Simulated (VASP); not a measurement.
MgTi, 2 atoms in the cell. Symmetry: P-6m2, No. 187, hexagonal system. Conventional cell: a = 2.894 Å, b = 2.894 Å, c = 5.259 Å, α = 90.00°, β = 90.00°, γ = 120.00°. Within 3.8 Å of Mg (site symmetry -6m2) lie 6 Mg at 2.89 Å and 6 Ti at 3.12 Å. Ti (site symmetry -6m2) has 6 Ti at 2.89 Å and 6 Mg at 3.12 Å within 3.8 Å. 

```yaml
Program: VASP 6.6.1
Task: single point
Functional: PBEsol
Potentials_or_basis: VASP PAW PBE potentials, release 64 (Mg, Ti_sv)
Cutoff: 600 eV
k_mesh: 11 × 11 × 5
Occupations: methfessel-paxton, width 0.15 eV
Spin: no spin polarisation
Dipole_correction: no
Further_INCAR_settings: ALGO = Normal; EDIFF = 1e-06; NBANDS = 14
```

Potentials or basis: VASP PAW PBE potentials, release 64 (Mg, Ti_sv).

Command:

```console
$ cat potpaw_PBE.64/Mg/POTCAR potpaw_PBE.64/Ti_sv/POTCAR > POTCAR
$ mpirun -np 1 vasp_std > vasp.out
```

Hardware: 1 thread of Intel(R) Xeon(R) Processor (Emerald Rapids), with other jobs on the host.

**Question.** How long does it take, and how much memory?

**Answer.** Run time: 24 s on 1 thread of Intel(R) Xeon(R) Processor (Emerald Rapids), on a shared host, peak memory 0.18 GiB. Counts: scf iterations 12, k points 48.
